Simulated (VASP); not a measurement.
## MoS2: single point with PBE

The system is MoS2.

```
Mo S
1.0
     3.16900    0.00000    0.00000
    -1.58450    2.74443    0.00000
     0.00000    0.00000   12.32400
Mo S
2 4
Direct
  0.33333 0.66667 0.25000
  0.66667 0.33333 0.75000
  0.33333 0.66667 0.62300
  0.66667 0.33333 0.12300
  0.33333 0.66667 0.87700
  0.66667 0.33333 0.37700
```

- Program: VASP 6.6.1
- Task: single point
- Functional: PBE
- Potentials or basis: VASP PAW PBE potentials, release 64 (Mo_sv, S)
- Cutoff: 500 eV
- k mesh: 7 × 7 × 2
- Occupations: fermi-dirac, width 0.1 eV
- Spin: no spin polarisation

```json
{
 "Pressure": "1.8 GPa",
 "Largest force": "0.078 eV/Å",
 "Band gap on the k mesh": "1.00 eV (least direct gap 2.05 eV)"
}
```

Forces in eV/Å, atoms in the order of the input:
```
Mo   0.000  0.000  0.000
Mo   0.000  0.000  0.000
S    0.000  0.000  0.078
S    0.000  0.000  0.078
S    0.000  0.000 -0.078
S    0.000  0.000 -0.078
```

Stress tensor (GPa, compression positive):
```
1.73 0.00 0.00
0.00 1.73 0.00
0.00 0.00 2.08
```

Levels at points of the mesh, in eV from the valence-band top:
```csv
k point,band 23,band 24,band 25,band 26,band 27,band 28,band 29,band 30
"(0.00, 0.00, 0.00)",-2.12,-1.18,-1.14,0.00,2.11,2.11,2.14,2.14
"(0.00, 0.00, 0.50)",-2.14,-2.14,-0.26,-0.26,2.11,2.11,2.11,2.11
```

Run time: 99 s on 1 thread of Intel(R) Xeon(R) Processor (Emerald Rapids), with other jobs on the host, peak memory 0.23 GiB.

Caveat: this functional lacks dispersion, which binds layers or chains, so the pressure and a relaxed spacing across them are unreliable. A k mesh can miss the band edges.
